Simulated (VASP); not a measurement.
# SnSe2 (P-3m1) in VASP: notebook

SnSe2 is run at these levels: HSE06, LDA; tasks: single point.

Program: VASP 6.6.1. These are calculated values, not measurements. Logs are shortened: lines on timing, memory, paths and dates and some standing lists are left out, and cuts for length are marked.

### Step 1. The cell of the first run

The structure is trigonal, space group P-3m1 (No. 164). The conventional cell has a = 3.825 Å, b = 3.825 Å, c = 6.227 Å, α = 90.00°, β = 90.00°, γ = 120.00°. Sn (site symmetry -3m) has 6 Se at 2.71 Å within 3.6 Å. Within 3.6 Å of Se (site symmetry 3m) lie 3 Sn at 2.71 Å.

### Step 2. Single point, HSE06

The input, POSCAR:

```
SnSe2
1.0
    3.8251638404      0.0000000000      0.0000000000
   -1.9125819202      3.3126890594      0.0000000000
    0.0000000000      0.0000000000      6.2270561301
Sn Se
1 2
Direct
    0.0000000000      0.0000000000      0.0000000000
    0.3333333333      0.6666666667      0.2530760434
    0.6666666667      0.3333333333      0.7469239566
```

The input, INCAR.step1:

```
SYSTEM = SnSe2
ALGO = Normal
EDIFF = 1E-5
ENCUT = 520
GGA = PE
ISIF = 2
ISMEAR = 1
LASPH = .True.
LCHARG = .False.
LREAL = .False.
LWAVE = .True.
NBANDS = 20
NELM = 100
PREC = Accurate
SIGMA = 0.001
```

The input, INCAR.step2:

```
SYSTEM = SnSe2
ALGO = Normal
EDIFF = 1E-6
ENCUT = 520
GGA = PE
HFSCREEN = 0.2079
ISIF = 2
ISMEAR = 1
ISTART = 1
LASPH = .True.
LCHARG = .False.
LHFCALC = .True.
LREAL = .False.
LWAVE = .False.
NBANDS = 20
NELM = 100
PREC = Accurate
PRECFOCK = Normal
SIGMA = 0.001
```

The input, KPOINTS:

```
k-points
0
Gamma
  6 6 2
  0 0 0
```

Potentials or basis: VASP PAW PBE potentials, release 64 (Sn_d, Se).

Run with:

```bash
$ cat potpaw_PBE.64/Sn_d/POTCAR potpaw_PBE.64/Se/POTCAR > POTCAR
$ cp INCAR.step1 INCAR
$ mpirun -np 1 vasp_std > vasp.out
$ cp INCAR.step2 INCAR
$ mpirun -np 1 vasp_std > vasp.out
```

OUTCAR:

```text
SYSTEM = SnSe2
   EDIFF = 1E-6
   ENCUT = 520
   GGA = PE
   HFSCREEN = 0.2079
   ISIF = 2
   ISMEAR = 1
   ISTART = 1
   LASPH = .True.
   LHFCALC = .True.
   LREAL = .False.
   NELM = 100
   PREC = Accurate
   PRECFOCK = Normal

 ion  position               nearest neighbor table
   1  0.000  0.000  0.000-   2 2.71   3 2.71   2 2.71   3 2.71   3 2.71   2 2.71
   2  0.333  0.667  0.253-   1 2.71   1 2.71   1 2.71
   3  0.667  0.333  0.747-   1 2.71   1 2.71   1 2.71

  LATTYP: Found a hexagonal cell.
 ALAT       =     3.8251638404
 C/A-ratio  =     1.6279188003

  Lattice vectors:

 A1 = (   3.8251638404,   0.0000000000,   0.0000000000)
 A2 = (  -1.9125819202,   3.3126890594,   0.0000000000)
 A3 = (   0.0000000000,   0.0000000000,   6.2270561301)

Analysis of symmetry for initial positions (statically):
=====================================================================
 Subroutine PRICEL returns:
 Original cell was already a primitive cell.

 Routine SETGRP: Setting up the symmetry group for a
 hexagonal supercell.

 Subroutine GETGRP returns: Found 12 space group operations
 (whereof 12 operations were pure point group operations)
 out of a pool of 24 trial point group operations.

The static configuration has the point symmetry D_3d.

Analysis of symmetry for dynamics (positions and initial velocities):
=====================================================================
 Subroutine PRICEL returns:
 Original cell was already a primitive cell.

 Routine SETGRP: Setting up the symmetry group for a
 hexagonal supercell.

 Subroutine GETGRP returns: Found 12 space group operations
 (whereof 12 operations were pure point group operations)
 out of a pool of 24 trial point group operations.

The dynamic configuration has the point symmetry D_3d.

 Subroutine INISYM returns: Found 12 space group operations
 (whereof 12 operations are pure point group operations),
 and found     1 'primitive' translations

----------------------------------------------------------------------------------------

                                     Primitive cell

  volume of cell :      78.9066

  direct lattice vectors                    reciprocal lattice vectors
     3.825163840  0.000000000  0.000000000     0.261426711  0.150934782  0.000000000
    -1.912581920  3.312689059  0.000000000     0.000000000  0.301869563  0.000000000
     0.000000000  0.000000000  6.227056130     0.000000000  0.000000000  0.160589527

  length of vectors
     3.825163840  3.825163840  6.227056130     0.301869563  0.301869563  0.160589527

  position of ions in fractional coordinates (direct lattice)
     0.000000000  0.000000000  0.000000000
     0.333333333  0.666666667  0.253076043
     0.666666667  0.333333333  0.746923957

  ion indices of the primitive-cell ions
   primitive index   ion index
                 1           1
                 2           2
                 3           3

----------------------------------------------------------------------------------------

 KPOINTS: k-points

Automatic generation of k-mesh.
 Grid dimensions read from file:
 generate k-points for:    6    6    2

 Generating k-lattice:

  Cartesian coordinates                     Fractional coordinates (reciprocal lattice)
     0.043571118  0.025155797  0.000000000     0.166666667  0.000000000  0.000000000
     0.000000000  0.050311594  0.000000000     0.000000000  0.166666667  0.000000000
     0.000000000  0.000000000  0.080294764     0.000000000  0.000000000  0.500000000

  Length of vectors
     0.050311594  0.050311594  0.080294764

  Shift w.r.t. Gamma in fractional coordinates (k-lattice)
     0.000000000  0.000000000  0.000000000

 Subroutine IBZKPT returns following result:
 ===========================================

 Found     14 irreducible k-points:

 Following reciprocal coordinates:
            Coordinates               Weight
  0.000000  0.000000  0.000000      1.000000
  0.166667  0.000000  0.000000      6.000000
  0.333333 -0.000000  0.000000      6.000000
  0.500000  0.000000  0.000000      3.000000
  0.166667  0.166667  0.000000      6.000000
  0.333333  0.166667  0.000000     12.000000
  0.333333  0.333333  0.000000      2.000000
  0.000000  0.000000  0.500000      1.000000
  0.166667  0.000000  0.500000      6.000000
  0.333333 -0.000000  0.500000      6.000000
  0.500000  0.000000  0.500000      3.000000
  0.166667  0.166667  0.500000      6.000000
  0.333333  0.166667  0.500000     12.000000
  0.333333  0.333333  0.500000      2.000000
   k-points           NKPTS =     14   k-points in BZ     NKDIM =     72   number of bands    NBANDS=     20
   number of dos      NEDOS =    301   number of ions     NIONS =      3
   total plane-waves  NPLWV =  37632
   dimension x,y,z NGX =    28 NGY =   28 NGZ =   48
   dimension x,y,z NGXF=    56 NGYF=   56 NGZF=   96
   ions per type =               1   2
   NGX,Y,Z   is equivalent  to a cutoff of  12.17, 12.17, 12.81 a.u.
   NGXF,Y,Z  is equivalent  to a cutoff of  24.34, 24.34, 25.63 a.u.
 SYSTEM =  SnSe2
   PREC   = accura    normal or accurate (medium, high low for compatibility)
   ISTART =      1    job   : 0-new  1-cont  2-samecut
   ICHARG =      0    charge: 1-file 2-atom 10-const
   ISPIN  =      1    spin polarized calculation?
   LNONCOLLINEAR =      F non collinear calculations
   LSORBIT =      F    spin-orbit coupling
   LASPH  =      T    aspherical Exc in radial PAW
   ENCUT  =  520.0 eV  38.22 Ry    6.18 a.u.   7.11  7.11 11.58*2*pi/ulx,y,z
   NELM   =    100;   NELMIN=  2; NELMDL=  0     # of ELM steps
   EDIFF  = 0.1E-05   stopping-criterion for ELM
   LREAL  =      F    real-space projection
   EDIFFG = 0.1E-04   stopping-criterion for IOM
   NSW    =      0    number of steps for IOM
   IBRION =     -1    ionic relax: 0-MD 1-quasi-New 2-CG
   NFREE  =      0    steps in history (QN), initial steepest desc. (CG)
   ISIF   =      2    stress and relaxation
   ISYM   =      3    0-nonsym 1-usesym 2-fastsym
   POTIM  = 0.5000    time-step for ionic-motion
   TEBEG  =    0.0;   TEEND  =   0.0 temperature during run
   PSTRESS=    0.0 pullay stress
   NELECT =      26.0000    total number of electrons
   NUPDOWN=      -1.0000    fix difference up-down
   EMIN   =  10.00;   EMAX   =-10.00  energy-range for DOS
   EFERMI =   0.00;   METHOD = LEGACY
   ISMEAR =     1;   SIGMA  =   0.00  broadening in eV -4-tet -1-fermi 0-gaus
   EFERMI_NEDOS =   21; number of points for ismear=-14 and -15
   IALGO  =     38    algorithm
   IMIX   =      1    mixing-type and parameters
     AMIX     =   0.40;   BMIX     =  1.00
     AMIX_MAG =   1.60;   BMIX_MAG =  1.00
  volume/ion in A,a.u.               =      26.30       177.50
  Fermi-wavevector in a.u.,A,eV,Ry     =   1.130737  2.136782 17.395936  1.278565
  Thomas-Fermi vector in A             =   2.267434
   LORBIT       =      0    0 simple, 1 ext, 2 COOP (PROOUT), +10 PAW based schemes
   GGA     = PE    functional components
   LHFCALC =     T    Hartree Fock is set to
   PRECFOCK=normal    Normal, Fast or Accurate (Low or Medium for compatibility)
   ENCUT4O =  -1.0   cutoff for four orbital integrals eV
   NKREDX  =     1    reduce k-point grid by
   NKREDY  =     1    reduce k-point grid by
   NKREDZ  =     1    reduce k-point grid by
   AEXX    =    0.2500 exact exchange contribution
   HFSCREEN=    0.2079 screening length (either q_TF or 0.3 A-1)
   HFSCREENC=   0.2079 screening length for correlation (either q_TF or 0.3 A-1)
   ENCUTFOCK=  -1.0 apply spherical cutoff to Coloumb kernel
   IVDW    =     0    specifies the selected vdW correction
   LEPSILON=     F    determine dielectric tensor
   LRPA    =     F    only Hartree local field effects (RPA)
 non-spin polarized calculation
 Methfessel and Paxton  Order N= 1 SIGMA  =   0.00
  energy-cutoff  :      520.00
  volume of cell :       78.91
 maximum number of plane-waves:      2148
  NGX = 24; NGY = 24; NGZ = 36

 number of electron      26.0000000 magnetization

 Free energy of the ion-electron system (eV)
  ---------------------------------------------------
  ext. energy  EPLUGINS =         0.00000000
  ---------------------------------------------------
  free energy    TOTEN  =       -14.54692202 eV

  energy without entropy =      -14.54692202  energy(sigma->0) =      -14.54692202

 E-fermi :   3.4433     XC(G=0):  -7.7974

 val. band max:        3.3600653432   @ k =   0.1667   0.0000   0.0000
 cond. band min:       4.7851956521   @ k =   0.5000   0.0000   0.5000
 fundamental gap:      1.4251303089
 Fermi energy:         3.4433216267

 k-point     1 :       0.0000    0.0000    0.0000
  band No.  band energies     occupation
      1     -19.8903      2.00000
      2     -19.8903      2.00000
      3     -19.8374      2.00000
      4     -19.8273      2.00000
      5     -19.8273      2.00000
      6     -11.6875      2.00000
[... 12 lines left out ...]
     19      13.3887      0.00000
     20      13.3887      0.00000

 k-point     2 :       0.1667    0.0000    0.0000
  band No.  band energies     occupation
      1     -19.9037      2.00000
      2     -19.8831      2.00000
      3     -19.8343      2.00000
      4     -19.8281      2.00000
      5     -19.8243      2.00000
      6     -11.3946      2.00000
[... 12 lines left out ...]
     19      12.6183      0.00000
     20      13.6904      0.00000

 k-point     3 :       0.3333   -0.0000    0.0000
  band No.  band energies     occupation
      1     -19.9328      2.00000
      2     -19.8743      2.00000
      3     -19.8434      2.00000
      4     -19.8124      2.00000
      5     -19.8118      2.00000
      6     -10.6165      2.00000
[... 12 lines left out ...]
     19      13.4536      0.00000
     20      14.2229      0.00000

 k-point     4 :       0.5000    0.0000    0.0000
  band No.  band energies     occupation
      1     -19.9478      2.00000
      2     -19.8725      2.00000
      3     -19.8478      2.00000
      4     -19.8038      2.00000
      5     -19.8033      2.00000
      6      -9.9485      2.00000
[... 12 lines left out ...]
     19      14.4145      0.00000
     20      15.1166      0.00000

 k-point     5 :       0.1667    0.1667    0.0000
  band No.  band energies     occupation
      1     -19.9193      2.00000
      2     -19.8815      2.00000
      3     -19.8360      2.00000
      4     -19.8264      2.00000
      5     -19.8113      2.00000
      6     -10.8526      2.00000
[... 12 lines left out ...]
     19      11.3568      0.00000
     20      14.6159      0.00000

 k-point     6 :       0.3333    0.1667    0.0000
  band No.  band energies     occupation
      1     -19.9337      2.00000
      2     -19.8845      2.00000
      3     -19.8394      2.00000
      4     -19.8146      2.00000
      5     -19.8034      2.00000
      6     -10.0257      2.00000
[... 12 lines left out ...]
     19      13.0329      0.00000
     20      14.4883      0.00000

 k-point     7 :       0.3333    0.3333    0.0000
  band No.  band energies     occupation
      1     -19.9114      2.00000
      2     -19.9114      2.00000
      3     -19.8235      2.00000
      4     -19.8235      2.00000
      5     -19.8066      2.00000
      6      -9.4767      2.00000
[... 12 lines left out ...]
     19      12.9043      0.00000
     20      12.9043      0.00000
[... 47 lines left out ...]
 k-point    10 :       0.3333   -0.0000    0.5000
  band No.  band energies     occupation
      1     -19.9329      2.00000
      2     -19.8743      2.00000
      3     -19.8434      2.00000
      4     -19.8124      2.00000
      5     -19.8117      2.00000
      6     -10.4481      2.00000
[... 12 lines left out ...]
     19      14.1603      0.00000
     20      14.3616      0.00000

 k-point    11 :       0.5000    0.0000    0.5000
  band No.  band energies     occupation
      1     -19.9480      2.00000
      2     -19.8725      2.00000
      3     -19.8479      2.00000
      4     -19.8038      2.00000
      5     -19.8032      2.00000
      6      -9.8388      2.00000
[... 12 lines left out ...]
     19      14.1125      0.00000
     20      15.1785      0.00000

 k-point    12 :       0.1667    0.1667    0.5000
  band No.  band energies     occupation
      1     -19.9194      2.00000
      2     -19.8815      2.00000
      3     -19.8360      2.00000
      4     -19.8263      2.00000
      5     -19.8113      2.00000
      6     -10.6727      2.00000
[... 12 lines left out ...]
     19      12.3850      0.00000
     20      13.5745      0.00000

 k-point    13 :       0.3333    0.1667    0.5000
  band No.  band energies     occupation
      1     -19.9339      2.00000
      2     -19.8846      2.00000
      3     -19.8394      2.00000
      4     -19.8146      2.00000
      5     -19.8033      2.00000
      6      -9.9049      2.00000
[... 12 lines left out ...]
     19      12.7642      0.00000
     20      14.2061      0.00000

 k-point    14 :       0.3333    0.3333    0.5000
  band No.  band energies     occupation
      1     -19.9115      2.00000
      2     -19.9115      2.00000
      3     -19.8235      2.00000
      4     -19.8235      2.00000
      5     -19.8065      2.00000
      6      -9.4625      2.00000
[... 12 lines left out ...]
     19      13.5742      0.00000
     20      13.5838      0.00000

------------------------ aborting loop because EDIFF is reached ----------------------------------------

  FORCE on cell =-STRESS in cart. coord.  units (eV):
  Direction    XX          YY          ZZ          XY          YZ          ZX
  --------------------------------------------------------------------------------------
  -------------------------------------------------------------------------------------
  Total        0.0178683      0.0178683     -0.1055863      0.0000000      0.0000000      0.0000000
  in kB        0.3628110      0.3628110     -2.1439012      0.0000000      0.0000000      0.0000000
  external PRESSURE =      -0.4727598 kB  Pullay stress =       0.0000000 kB

 VOLUME and BASIS-vectors are now :
 -----------------------------------------------------------------------------
  energy-cutoff  :      520.00
  volume of cell :       78.91
      direct lattice vectors                 reciprocal lattice vectors
     3.825163840  0.000000000  0.000000000     0.261426711  0.150934782  0.000000000
    -1.912581920  3.312689059  0.000000000     0.000000000  0.301869563  0.000000000
     0.000000000  0.000000000  6.227056130     0.000000000  0.000000000  0.160589527

 POSITION                                       TOTAL-FORCE (eV/Angst)
 -----------------------------------------------------------------------------------
      0.00000      0.00000      0.00000         0.000000      0.000000      0.000000
     -0.00000      2.20846      1.57592        -0.000000     -0.000000     -0.230745
      1.91258      1.10423      4.65114         0.000000      0.000000      0.230745
 -----------------------------------------------------------------------------------
    total drift:                               -0.000000     -0.000000      0.000001

  FREE ENERGIE OF THE ION-ELECTRON SYSTEM (eV)
  ---------------------------------------------------
  free  energy   TOTEN  =       -14.5469220205 eV

  energy  without entropy=      -14.5469220205  energy(sigma->0) =      -14.54692202
```

Wall time 71 min (1 thread of Intel Xeon 8259CL, shared host); peak memory 0.33 GiB.

What came out:

* Free energy: -14.5469 eV
* Pressure: 0.0 GPa
* Largest force: 0.231 eV/Å
* Band gap on the k mesh: 1.43 eV (least direct gap 1.92 eV)

Forces on the atoms (eV/Å):
```
Sn   0.000  0.000  0.000
Se   0.000  0.000 -0.231
Se   0.000  0.000  0.231
```

Stress tensor (GPa, compression positive):
```
 0.04  0.00  0.00
 0.00  0.04  0.00
 0.00  0.00 -0.21
```

Levels at points of the mesh, in eV from the valence-band top:
| k point | band 11 | band 12 | band 13 | band 14 | band 15 | band 16 |
| --- | --- | --- | --- | --- | --- | --- |
| (0.00, 0.00, 0.00) | -0.26 | -0.26 | -0.12 | 1.80 | 3.93 | 5.63 |
| (0.50, 0.00, 0.00) | -2.65 | -1.26 | -0.24 | 1.82 | 4.65 | 6.24 |
| (0.00, 0.00, 0.50) | -0.69 | -0.09 | -0.09 | 3.28 | 3.85 | 5.34 |
| (0.50, 0.00, 0.50) | -2.12 | -0.86 | -0.66 | 1.43 | 5.06 | 5.66 |

Caveat: the k points lie up to 0.50 Å⁻¹ apart; the PAW data sets were made with another functional, which shifts forces and pressure a little; spin-orbit coupling is left out, which moves the levels of the heavy elements; this functional lacks dispersion, which binds layers or chains, so the pressure and a relaxed spacing across them are unreliable. A k mesh can miss the band edges.

### Step 3. Single point, LDA

The input, INCAR:

```
SYSTEM = SnSe2
PREC = Accurate
ENCUT = 500
EDIFF = 1E-6
ISMEAR = 0
SIGMA = 0.01
LREAL = .False.
LASPH = .True.
NELM = 120
ALGO = Normal
ISIF = 2
LWAVE = .False.
LCHARG = .False.
NBANDS = 20
GGA_COMPAT = .False.
```

The input, KPOINTS:

```
regular mesh
0
Gamma
  6 6 2
  0 0 0
```

POSCAR is that of step 2.

Potentials or basis: VASP PAW LDA potentials, release 64 (Sn_d, Se).

Run with:

```bash
$ cat potpaw_LDA.64/Sn_d/POTCAR potpaw_LDA.64/Se/POTCAR > POTCAR
$ mpirun -np 1 vasp_std > vasp.out
```

Run time: 18 s. Hardware: 1 thread of Intel Xeon (Emerald Rapids), shared host; peak memory 0.16 GiB.

It converged, with:

| Property | Result |
| --- | --- |
| Free energy | -13.7649 eV |
| Pressure | -1.5 GPa |
| Largest force | 0.013 eV/Å |
| Band gap on the k mesh | 0.67 eV (least direct gap 0.93 eV) |

Forces in eV/Å, atoms in the order of the input:
```
Sn   0.000  0.000  0.000
Se   0.000  0.000 -0.013
Se   0.000  0.000  0.013
```

Stress tensor (GPa, compression positive):
```
-1.40  0.00  0.00
 0.00 -1.40  0.00
 0.00  0.00 -1.54
```

Levels at points of the mesh, in eV from the valence-band top:
| k point | band 9 | band 10 | band 11 | band 12 | band 13 | band 14 | band 15 | band 16 | band 17 | band 18 |
| --- | --- | --- | --- | --- | --- | --- | --- | --- | --- | --- |
| (0.00, 0.00, 0.00) | -0.53 | -0.53 | -0.25 | -0.25 | -0.08 | 0.86 | 2.96 | 4.58 | 4.58 | 8.01 |
| (0.50, 0.00, 0.00) | -4.32 | -2.88 | -2.45 | -1.26 | -0.22 | 1.11 | 3.64 | 5.26 | 5.30 | 6.82 |
| (0.00, 0.00, 0.50) | -2.11 | -0.63 | -0.63 | -0.08 | -0.08 | 2.37 | 2.85 | 4.32 | 4.32 | 7.84 |
| (0.50, 0.00, 0.50) | -4.77 | -2.27 | -1.97 | -0.81 | -0.62 | 0.67 | 4.05 | 4.64 | 5.77 | 6.08 |

Caveat: the k points lie up to 0.50 Å⁻¹ apart; semilocal functionals underestimate gaps, and a narrow one can read as zero; spin-orbit coupling is left out, which moves the levels of the heavy elements.
